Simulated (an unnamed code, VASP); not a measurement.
**SrSiH6: VASP beside the unnamed code**

```xyz
8
Lattice="3.3264 0.0000 0.0000 0.0000 3.3264 0.0000 0.0000 0.0000 5.6954" Properties=species:S:1:pos:R:3 pbc="T T T"
Sr    1.6632    1.6632    2.8477
H     1.6632    1.6632    0.0000
H     0.0000    0.0000    2.8477
H     0.0000    1.6632    0.9624
H     1.6632    0.0000    4.7330
H     1.6632    0.0000    0.9624
H     0.0000    1.6632    4.7330
Si    0.0000    0.0000    0.0000
```

Alike in both runs: task single point; functional r2SCAN; dispersion rVV10; k mesh 8 × 8 × 6; occupations fermi-dirac, width 0.03 eV; no spin polarisation.

|  | VASP | unnamed code |
| --- | --- | --- |
| version | VASP 6.6.1 | unnamed code |
| potentials or method | VASP PAW PBE potentials, release 64 (Sr_sv, H, Si) | plane waves, PAW |
| plane-wave cutoff (eV) | 520 | 500 |
| valence electrons in the cell | 20 | 20 |

|  | VASP | unnamed code | unnamed code less VASP |
| --- | --- | --- | --- |
| pressure (GPa) | 0.2 | 0.0 | -0.21 |
| traceless stress, the component that is largest in VASP (GPa) | -0.13 | -0.05 | +0.073 |
| rms of the force components (eV/Å) | 0.004 | 0.001 | -0.0032 |

VASP's potentials were made for PBE, not for r2SCAN. Atom by atom the forces differ by 0.003 eV/Å (rms over components).

Cost of the runs:

|  | VASP | unnamed code |
| --- | --- | --- |
| wall time | not given | 5.6 s |
| run on | 1 core | 4 threads |
| processor | virtual AMD Turin | Arm Neoverse V1 |
| launch command | `mpirun -np 1 vasp_std > vasp.out` | `dft run input.yaml --threads 4 --pin off --max-ram 4608MiB --backend cpu --events-out ev --progress --plain --runs-dir out` |

Each time is that of a single run on a host shared with other jobs, which can slow it. A time includes anything else that the run computed. The unnamed code was a development build.
